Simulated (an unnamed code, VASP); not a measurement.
## One calculation of Se, two programs

```
CELL_PARAMETERS angstrom
4.35517 0.00000 0.00000
-2.17758 3.77169 0.00000
0.00000 0.00000 4.80097
ATOMIC_POSITIONS crystal
Se 0.21700 0.00000 0.16667
Se 0.00000 0.21700 0.83333
Se 0.78300 0.78300 0.50000
```

Change from the starting cell: zz strain of -3 %, crystal datasets.

Alike in both runs: task electric field gradients; functional LDA; k mesh 8 × 8 × 6; occupations fermi-dirac, width 0.03 eV; no spin polarisation.

|  | VASP | unnamed code |
| --- | --- | --- |
| version | VASP 6.6.1 | unnamed code |
| potentials or method | VASP PAW LDA potentials, release 64 (Se), cutoff 520 eV | all-electron PAW with datasets made for the crystal, scalar-relativistic |

```csv
,VASP,unnamed code,unnamed code less VASP
gap on the k mesh at the Fermi level (eV),1.17,1.18,+0.012
pressure (GPa),4.6,4.3,-0.32
"traceless stress, the component that is largest in VASP (GPa)",3.26,3.13,-0.128
rms of the force components (eV/Å),0.848,0.804,-0.0444
size of Vzz on the site where it differs most (V/Å²),480.6,502.6,+22.06
```

LDA's correlation is that of Perdew and Zunger in VASP and of Perdew and Wang (1992) in the unnamed code. Atom by atom the forces differ by 0.044 eV/Å (rms over components). The unnamed code ran all-electron here, and VASP with PAW potentials.

Cost of the runs:

|  | VASP | unnamed code |
| --- | --- | --- |
| wall time | not given | 8.8 s |
| run on | 1 core | 1 thread |
| processor | Intel Xeon 8259CL | Intel Xeon Platinum 8488C (Sapphire Rapids) |
| launch command | `mpirun -np 1 vasp_std > vasp.out` | `dft run input.yaml --threads 1 --pin off --max-ram 6144MiB --backend cpu --events-out ev --progress --plain --runs-dir out` |

Each run was timed once on a shared host, so it is rough. A run may also have computed things that aren't shown. The unnamed code was a development build.
